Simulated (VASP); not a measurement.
# Sc (C2/c) in VASP: further runs

The runs below take Sc through single point, with BLYP.

All numbers are computed with VASP 6.6.1; they aren't measurements. Logs are shortened: lines on timing, memory, paths and dates and some standing lists are left out, and cuts for length are marked.

## (1) The cell of the first run

The typed cell holds 2 atoms: a = 4.485 Å, b = 4.485 Å, c = 4.485 Å, α = 97.50°, β = 97.50°, γ = 137.66°.

## (2) Single point, BLYP (28.33 Å³/atom)

Input file INCAR:

```
PREC = Accurate
ENCUT = 520
EDIFF = 1E-7
ISMEAR = -1
SIGMA = 0.1
LREAL = F
LASPH = T
NELM = 100
ALGO = Normal
ISIF = 2
LWAVE = F
LCHARG = F
GGA = B5
ALDAX = 1.0
AGGAX = 1.0
AGGAC = 1.0
ALDAC = 0.0
NBANDS = 18
```

Input file KPOINTS:

```
regular mesh
0
Gamma
  13 13 9
```

Input file POSCAR:

```
Sc
1.0
   -2.9573302409      2.9571202113      1.6196616177
    2.9571202113     -2.9573302409      1.6196616177
    2.9571500603      2.9571500603     -1.6200462874
Sc
2
Direct
    0.9999983892      0.0000016108      0.0000000000
    0.7500016108      0.2499983892      0.5000000000
```

Potentials or basis: VASP PAW PBE potentials, release 64 (Sc_sv).

Run with:

```console
$ cat potpaw_PBE.64/Sc_sv/POTCAR > POTCAR
$ mpirun -np 1 vasp_std > vasp.out
```

OUTCAR:

```text
PREC = Accurate
   ENCUT = 520
   EDIFF = 1E-7
   ISMEAR = -1
   LREAL = F
   LASPH = T
   NELM = 100
   ISIF = 2
   GGA = B5

 ion  position               nearest neighbor table
   1  1.000  0.000  0.000-   2 3.07   2 3.07   2 3.07   2 3.07
   2  0.750  0.250  0.500-   1 3.07   1 3.07   1 3.07   1 3.07

  Warning from LATTYP: Got some problem with cell dimensions!
  Tried to take original basis but could not verify dimensions!
  LATTYP: Found a base centered monoclinic cell.
 ALAT       =     3.2393232490
 B/A-ratio  =     2.5821121884
 C/A-ratio  =     1.3843358039
 COS(beta)  =    -0.3610127497

  Lattice vectors:

 A1 = (   2.9573302409,  -2.9571202113,  -1.6196616177)
 A2 = (  -2.9571202113,   2.9573302409,  -1.6196616177)
 A3 = (   2.9569400307,   2.9569400307,   1.6192769480)

Analysis of symmetry for initial positions (statically):
=====================================================================
 Subroutine PRICEL returns:
 Original cell was already a primitive cell.

 Routine SETGRP: Setting up the symmetry group for a
 base centered monoclinic supercell.

 Subroutine GETGRP returns: Found  4 space group operations
 (whereof  2 operations were pure point group operations)
 out of a pool of  4 trial point group operations.

The static configuration has the point symmetry C_2 .
 The point group associated with its full space group is C_2h.

Analysis of symmetry for dynamics (positions and initial velocities):
=====================================================================
 Subroutine PRICEL returns:
 Original cell was already a primitive cell.

 Routine SETGRP: Setting up the symmetry group for a
 base centered monoclinic supercell.

 Subroutine GETGRP returns: Found  4 space group operations
 (whereof  2 operations were pure point group operations)
 out of a pool of  4 trial point group operations.

The dynamic configuration has the point symmetry C_2 .
 The point group associated with its full space group is C_2h.

 Subroutine INISYM returns: Found  4 space group operations
 (whereof  2 operations are pure point group operations),
 and found     1 'primitive' translations

----------------------------------------------------------------------------------------

                                     Primitive cell

  volume of cell :      56.6535

  direct lattice vectors                    reciprocal lattice vectors
    -2.957330241  2.957120211  1.619661618     0.000025231  0.169102647  0.308717423
     2.957120211 -2.957330241  1.619661618     0.169102647  0.000025231  0.308717423
     2.957150060  2.957150060 -1.620046287     0.169087720  0.169087720  0.000021926

  length of vectors
     4.484826179  4.484826179  4.484865988     0.351997377  0.351997377  0.239126148

  position of ions in fractional coordinates (direct lattice)
     0.999998389  0.000001611  0.000000000
     0.750001611  0.249998389  0.500000000

  ion indices of the primitive-cell ions
   primitive index   ion index
                 1           1
                 2           2

----------------------------------------------------------------------------------------

 KPOINTS: regular mesh

Automatic generation of k-mesh.
 Grid dimensions read from file:
 generate k-points for:   13   13    9

 Generating k-lattice:

  Cartesian coordinates                     Fractional coordinates (reciprocal lattice)
     0.000001941  0.013007896  0.023747494     0.076923077  0.000000000  0.000000000
     0.013007896  0.000001941  0.023747494     0.000000000  0.076923077  0.000000000
     0.018787524  0.018787524  0.000002436     0.000000000  0.000000000  0.111111111

  Length of vectors
     0.027076721  0.027076721  0.026569572

  Shift w.r.t. Gamma in fractional coordinates (k-lattice)
     0.000000000  0.000000000  0.000000000

 Subroutine IBZKPT returns following result:
 ===========================================

 Found    413 irreducible k-points:

 Following reciprocal coordinates:
            Coordinates               Weight
  0.000000  0.000000  0.000000      1.000000
  0.076923 -0.000000  0.000000      4.000000
  0.153846 -0.000000  0.000000      4.000000
  0.230769  0.000000 -0.000000      4.000000
  0.307692 -0.000000  0.000000      4.000000
  0.384615  0.000000  0.000000      4.000000
[... 16 lines left out ...]
  0.384615  0.153846  0.000000      4.000000
  0.461538  0.153846  0.000000      4.000000
 [... further k-points ...]
   k-points           NKPTS =    413   k-points in BZ     NKDIM =    413   number of bands    NBANDS=     18
   number of dos      NEDOS =    301   number of ions     NIONS =      2
   total plane-waves  NPLWV =  46656
   dimension x,y,z NGX =    36 NGY =   36 NGZ =   36
   dimension x,y,z NGXF=    72 NGYF=   72 NGZF=   72
   ions per type =               2
   NGX,Y,Z   is equivalent  to a cutoff of  13.34, 13.34, 13.34 a.u.
   NGXF,Y,Z  is equivalent  to a cutoff of  26.69, 26.69, 26.69 a.u.
 SYSTEM =  unknown system
   PREC   = accura    normal or accurate (medium, high low for compatibility)
   ISTART =      0    job   : 0-new  1-cont  2-samecut
   ICHARG =      2    charge: 1-file 2-atom 10-const
   ISPIN  =      1    spin polarized calculation?
   LNONCOLLINEAR =      F non collinear calculations
   LSORBIT =      F    spin-orbit coupling
   LASPH  =      T    aspherical Exc in radial PAW
   ENCUT  =  520.0 eV  38.22 Ry    6.18 a.u.   8.34  8.34  8.34*2*pi/ulx,y,z
   NELM   =    100;   NELMIN=  2; NELMDL= -5     # of ELM steps
   EDIFF  = 0.1E-06   stopping-criterion for ELM
   LREAL  =      F    real-space projection
   EDIFFG = 0.1E-05   stopping-criterion for IOM
   NSW    =      0    number of steps for IOM
   IBRION =     -1    ionic relax: 0-MD 1-quasi-New 2-CG
   NFREE  =      0    steps in history (QN), initial steepest desc. (CG)
   ISIF   =      2    stress and relaxation
   ISYM   =      2    0-nonsym 1-usesym 2-fastsym
   POTIM  = 0.5000    time-step for ionic-motion
   TEBEG  =    0.0;   TEEND  =   0.0 temperature during run
   PSTRESS=    0.0 pullay stress
   NELECT =      22.0000    total number of electrons
   NUPDOWN=      -1.0000    fix difference up-down
   EMIN   =  10.00;   EMAX   =-10.00  energy-range for DOS
   EFERMI =   0.00;   METHOD = LEGACY
   ISMEAR =    -1;   SIGMA  =   0.10  broadening in eV -4-tet -1-fermi 0-gaus
   EFERMI_NEDOS =   21; number of points for ismear=-14 and -15
   IALGO  =     38    algorithm
   IMIX   =      4    mixing-type and parameters
     AMIX     =   0.40;   BMIX     =  1.00
     AMIX_MAG =   1.60;   BMIX_MAG =  1.00
  volume/ion in A,a.u.               =      28.33       191.16
  Fermi-wavevector in a.u.,A,eV,Ry     =   1.194374  2.257039 19.409095  1.426528
  Thomas-Fermi vector in A             =   2.330365
   LORBIT       =      0    0 simple, 1 ext, 2 COOP (PROOUT), +10 PAW based schemes
   GGA     = B5    functional components
   LHFCALC =     F    Hartree Fock is set to
   AEXX    =    0.0000 exact exchange contribution
   IVDW    =     0    specifies the selected vdW correction
   LEPSILON=     F    determine dielectric tensor
   LRPA    =     F    only Hartree local field effects (RPA)
 non-spin polarized calculation
  energy-cutoff  :      520.00
  volume of cell :       56.65
 maximum number of plane-waves:      1545
 NGX is ok and might be reduce to    36

 number of electron      21.9999997 magnetization

 Free energy of the ion-electron system (eV)
  ---------------------------------------------------
  ext. energy  EPLUGINS =         0.00000000
  ---------------------------------------------------
  free energy    TOTEN  =        -9.88507057 eV

  energy without entropy =       -9.72377788  energy(sigma->0) =       -9.80442422

 E-fermi :   3.3216     XC(G=0):  -8.8268

 val. band max:        3.3211923613   @ k =  -0.4615  -0.4615   0.2222
 cond. band min:       3.3231734106   @ k =  -0.2308   0.0769   0.4444
 fundamental gap:      0.0019810493
 Fermi energy:         3.3215682256

 k-point     1 :       0.0000    0.0000    0.0000
  band No.  band energies     occupation
      1     -46.3734      2.00000
      2     -46.2855      2.00000
      3     -25.2749      2.00000
      4     -25.2748      2.00000
      5     -24.9644      2.00000
      6     -24.9643      2.00000
[... 10 lines left out ...]
     17       5.6398      0.00000
     18       6.5997      0.00000

 k-point     2 :       0.0769   -0.0000    0.0000
  band No.  band energies     occupation
      1     -46.3711      2.00000
      2     -46.2854      2.00000
      3     -25.2738      2.00000
      4     -25.2685      2.00000
      5     -24.9759      2.00000
      6     -24.9633      2.00000
[... 10 lines left out ...]
     17       5.7063      0.00000
     18       6.5747      0.00000

 k-point     3 :       0.1538   -0.0000    0.0000
  band No.  band energies     occupation
      1     -46.3645      2.00000
      2     -46.2851      2.00000
      3     -25.2708      2.00000
      4     -25.2510      2.00000
      5     -25.0105      2.00000
      6     -24.9923      2.00000
[... 10 lines left out ...]
     17       5.5579      0.00000
     18       6.4927      0.00000

 k-point     4 :       0.2308    0.0000   -0.0000
  band No.  band energies     occupation
      1     -46.3549      2.00000
      2     -46.2849      2.00000
      3     -25.2666      2.00000
      4     -25.2273      2.00000
      5     -25.0619      2.00000
      6     -25.0374      2.00000
[... 375 lines left out ...]
      4     -25.2210      2.00000
      5     -25.1659      2.00000
      6     -25.1259      2.00000
[... 10 lines left out ...]
     17       5.9254      0.00000
     18       6.7924      0.00000

 k-point    23 :       0.3846    0.1538    0.0000
  band No.  band energies     occupation
      1     -46.3257      2.00000
      2     -46.2903      2.00000
      3     -25.2561      2.00000
      4     -25.2134      2.00000
      5     -25.1741      2.00000
      6     -25.1068      2.00000
[... 10 lines left out ...]
     17       5.8540      0.00000
     18       6.4988      0.00000

 k-point    24 :       0.4615    0.1538    0.0000
  band No.  band energies     occupation
      1     -46.3271      2.00000
      2     -46.2937      2.00000
      3     -25.2549      2.00000
      4     -25.1948      2.00000
      5     -25.1649      2.00000
      6     -25.0791      2.00000
[... 10 lines left out ...]
     17       5.7294      0.00000
     18       6.2190      0.00000

 [... further k-points ...]
[... 5 lines left out ...]
  --------------------------------------------------------------------------------------
  -------------------------------------------------------------------------------------
  Total       -1.2715024     -1.2715024     -1.5797047     -0.0004785      0.0002708      0.0002708
  in kB      -35.9584652    -35.9584652    -44.6745166     -0.0135324      0.0076573      0.0076572
  external PRESSURE =     -38.8638157 kB  Pullay stress =       0.0000000 kB

 VOLUME and BASIS-vectors are now :
 -----------------------------------------------------------------------------
  energy-cutoff  :      520.00
  volume of cell :       56.65
      direct lattice vectors                 reciprocal lattice vectors
    -2.957330241  2.957120211  1.619661618     0.000025231  0.169102647  0.308717423
     2.957120211 -2.957330241  1.619661618     0.169102647  0.000025231  0.308717423
     2.957150060  2.957150060 -1.620046287     0.169087720  0.169087720  0.000021926

 POSITION                                       TOTAL-FORCE (eV/Angst)
 -----------------------------------------------------------------------------------
     -2.95732      2.95711      1.61966         0.000547     -0.000547      0.000000
     -0.00015      2.95709      0.80964        -0.000547      0.000547     -0.000000
 -----------------------------------------------------------------------------------
    total drift:                                0.000000      0.000000     -0.000000

  FREE ENERGIE OF THE ION-ELECTRON SYSTEM (eV)
  ---------------------------------------------------
  free  energy   TOTEN  =        -9.8850705651 eV

  energy  without entropy=       -9.7237778755  energy(sigma->0) =       -9.80442422
```

Wall time 4.1 min (1 thread of Intel Xeon 6975P-C (Granite Rapids), shared host); peak memory 0.46 GiB.

What came out:

| Quantity | Value |
| --- | --- |
| Free energy | -9.8851 eV |
| Pressure | -3.9 GPa |
| Band gap on the k mesh | zero (bands 11 and 12 overlap by 0.76 eV) |

Levels at points of the mesh, in eV from the Fermi level:
```tsv
k point	band 7	band 8	band 9	band 10	band 11	band 12	band 13	band 14	band 15	band 16
(0.00, 0.00, 0.00)	-28.27	-28.27	-4.66	-1.23	-0.08	0.03	0.67	2.30	2.30	2.32
```

Caveat: the cell stands under tension; the PAW data sets were made with another functional, which shifts forces and pressure a little.

## (3) Single point, BLYP

This run uses another cell than the first one, of 25.29 Å³/atom.

Input file INCAR:

```
SYSTEM = Sc
PREC = Accurate
ENCUT = 520
EDIFF = 1E-7
ISMEAR = -1
SIGMA = 0.1
LREAL = .False.
LASPH = .True.
NELM = 60
ALGO = Normal
ISIF = 2
LWAVE = .False.
LCHARG = .False.
GGA = B5
ALDAX = 1.0
AGGAX = 1.0
AGGAC = 1.0
ALDAC = 0.0
NBANDS = 18
ISYM = 0
```

Input file KPOINTS:

```
Automatic mesh
0
Gamma
  11 11 8
  0 0 0
```

Input file POSCAR:

```
Sc
1.0
   -2.8476972558      2.8474950123      1.5596181584
    2.8474950123     -2.8476972558      1.5596181584
    2.8475237548      2.8475237548     -1.5599885678
Sc
2
Direct
    0.9999983892      0.0000016108      0.0000000000
    0.7500016108      0.2499983892      0.5000000000
```

Potentials or basis: VASP PAW PBE potentials, release 64 (Sc_sv).

Run with:

```console
$ cat potpaw_PBE.64/Sc_sv/POTCAR > POTCAR
$ mpirun -np 1 vasp_std > vasp.out
```

Wall time 2.9 min (1 thread of Intel Xeon 6975P-C (Granite Rapids), shared host); peak memory 0.45 GiB.

The run converged. Its results:

* Free energy: -9.9632 eV
* Pressure: 0.0 GPa
* Band gap on the k mesh: zero (bands 11 and 12 overlap by 0.85 eV)

Levels at points of the mesh, in eV from the Fermi level:
```tsv
k point	band 8	band 9	band 10	band 11	band 12	band 13	band 14	band 15
(0.00, 0.00, 0.00)	-27.99	-4.86	-1.51	-0.12	0.04	0.72	2.58	2.58
(0.00, 0.00, 0.50)	-27.97	-2.52	-2.52	0.20	0.20	0.88	0.88	1.95
```

Caveat: the PAW data sets were made with another functional, which shifts forces and pressure a little.
